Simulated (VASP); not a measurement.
Write the native input for VASP 6.6.1 that does the following.

```
Task                    : single point
Functional              : PBE
Potentials or basis     : VASP PAW PBE potentials, release 64 (Ag)
Cutoff                  : 400 eV
k mesh                  : 18 × 18 × 18
Occupations             : gaussian, width 0.3 eV
Spin                    : no spin polarisation
Dipole correction       : no
k mesh for the DOS      : 27 × 27 × 27
Occupations for the DOS : tetrahedron
Further INCAR settings  : ALGO = Normal; EDIFF = 1e-06
```

Crystal: Ag.

```
Ag
1.0
     0.00000    2.07424    2.07424
     2.07424    0.00000    2.07424
     2.07424    2.07424    0.00000
Ag
1
Direct
  0.00000 0.00000 0.00000
```

These files were run (other wordings do the same):

POSCAR

```
Ag
1.0
    0.0000000000      2.0742365766      2.0742365766
    2.0742365766      0.0000000000      2.0742365766
    2.0742365766      2.0742365766      0.0000000000
Ag
1
Direct
    0.0000000000      0.0000000000      0.0000000000
```

INCAR.step1

```
SYSTEM = Ag
PREC = Accurate ; ENCUT = 400
EDIFF = 1E-6 ; ISMEAR = 0
SIGMA = 0.3 ; LREAL = .FALSE.
LASPH = .TRUE. ; NELM = 120
ALGO = Normal ; ISIF = 2
LWAVE = .FALSE. ; LCHARG = .TRUE.
LMAXMIX = 4 ; GGA = PE
NBANDS = 12 ; GGA_COMPAT = .FALSE.
NEDOS = 2001 ; LORBIT = 11
```

KPOINTS.step1

```
Automatic mesh
0
G
  18 18 18
  0 0 0
```

INCAR.step2

```
SYSTEM = Ag
PREC = Accurate ; ENCUT = 400
EDIFF = 1E-6 ; ISMEAR = -5
SIGMA = 0.3 ; LREAL = .FALSE.
LASPH = .TRUE. ; NELM = 120
ALGO = Normal ; ISIF = 2
LWAVE = .FALSE. ; LCHARG = .FALSE.
LMAXMIX = 4 ; GGA = PE
LORBIT = 11 ; NEDOS = 2001
ICHARG = 11 ; GGA_COMPAT = .FALSE.
```

KPOINTS.step2

```
Automatic mesh
0
G
  27 27 27
  0 0 0
```

Potentials or basis: VASP PAW PBE potentials, release 64 (Ag).

The run is started by

```sh
$ cat potpaw_PBE.64/Ag/POTCAR > POTCAR
$ cp INCAR.step1 INCAR
$ cp KPOINTS.step1 KPOINTS
$ mpirun -np 1 vasp_std > vasp.out
$ cp INCAR.step2 INCAR
$ cp KPOINTS.step2 KPOINTS
$ mpirun -np 1 vasp_std > vasp.out
```

Results of the run:

| Item | Value |
| --- | --- |
| Valence electrons inside the program's atomic spheres | Ag 9.84 |

Caveat: so wide a smearing shifts energies and pressures.

It took 56 s on 1 thread of Intel Xeon 8481C, on a shared host, peak memory 0.18 GiB.
